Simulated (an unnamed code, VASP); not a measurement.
## Two plane-wave programs on MoSe3

File INCAR:

```
PREC = Accurate
ENCUT = 500
EDIFF = 1E-7
ISMEAR = 0
SIGMA = 0.15
LREAL = F
LASPH = T
NELM = 200
ALGO = Normal
ISIF = 3
LWAVE = F
LCHARG = F
ISPIN = 2
MAGMOM = 1 0 0 0
LORBIT = 11
LMAXMIX = 4
GGA = PE
IBRION = 2
NSW = 36
EDIFFG = -0.08
GGA_COMPAT = F
NELMIN = 4
```

File KPOINTS:

```
Automatic mesh
0
Gamma
  3 3 3
```

File POSCAR:

```
MoSe3
1.0
    4.6324689100      0.0000000000      0.0000000000
    0.0000000000      4.6324689100      0.0000000000
    0.0000000000      0.0000000000      4.6324689100
Mo Se
1 3
Direct
    0.0000000000      0.0000000000      0.0000000000
    0.0000000000      0.5000000000      0.5000000000
    0.5000000000      0.0000000000      0.5000000000
    0.5000000000      0.5000000000      0.0000000000
```

Input for the unnamed code:

```yaml
crystal:
  lattice:
    - [4.63246891, 0.0, 0.0]
    - [0.0, 4.63246891, 0.0]
    - [0.0, 0.0, 4.63246891]
  atoms:
    - { symbol: Mo, position: [0.0, 0.0, 0.0], spin: 1.0 }
    - { symbol: Se, position: [0.0, 0.5, 0.5] }
    - { symbol: Se, position: [0.5, 0.0, 0.5] }
    - { symbol: Se, position: [0.5, 0.5, 0.0] }
basis:
  ecutwfc: 420
kpoints:
  mp_grid: { grid: [3, 3, 3] }
hamiltonian:
  xc: pbe
scf:
  occupations: { method: gaussian, width: 0.15 }
  lower_state_search: "off"
output:
  forces: true
  stress: true
  eigenvalues: true
  populations: true
magnetization:
  spin_polarized: true
relax:
  adjacent_minimum: "off"
  f_tol: 0.08
  max_steps: 16
  cell: { stress_tol: 0.8 }
```

Change from the starting cell: species swapped into the FePt3 type (Pm-3m, No. 221).

Alike in both runs: task relaxation of cell and atoms; functional PBE; k mesh 3 × 3 × 3; occupations gaussian, width 0.15 eV; collinear spin.

|  | VASP | unnamed code |
| --- | --- | --- |
| version | VASP 6.6.1 | unnamed code |
| potentials or method | VASP PAW PBE potentials, release 64 (Mo_sv, Se), cutoff 500 eV | scalar-relativistic, plane waves, PAW |
| valence electrons in the cell | 32 | 62 |

VASP gave:

* gap on the k mesh at the Fermi level, each at its own relaxed structure (eV): none
* net moment per atom (μB): 0.27
* size of the moment on the site where the two differ most (μB): 1.16
* relaxed volume (Å³/atom): 18.58
* relaxed cell length with the largest relative difference (Å): 4.205

Q: What did the unnamed code give for the same quantities?

A: gap on the k mesh at the Fermi level, each at its own relaxed structure (eV): none; net moment per atom (μB): 0.27; size of the moment on the site where the two differ most (μB): 1.12; relaxed volume (Å³/atom): 18.68; relaxed cell length with the largest relative difference (Å): 4.212.

Site moments also hang on the region over which each program counts them. A gap of «none» marks a metal or a gap that the smearing closes. VASP's potentials hold 32 valence electrons a cell and the unnamed code's 62, so a difference there can come from the potentials and not from the codes.

The k mesh is coarse, so the values compare programs but aren't converged. Noted on VASP's run: the volume moved by over 15 %.

Run times:

- unnamed code: 13 s of wall time on 1 thread of an Arm Neoverse V1, started by `dft run input.yaml --threads 1 --pin off --max-ram 2560MiB --backend cpu --events-out ev --progress --plain --runs-dir out`.

Each run was timed once on a shared host, so it is rough. The unnamed code's time covers its whole relaxation, of 5 steps. The unnamed code was a development build.
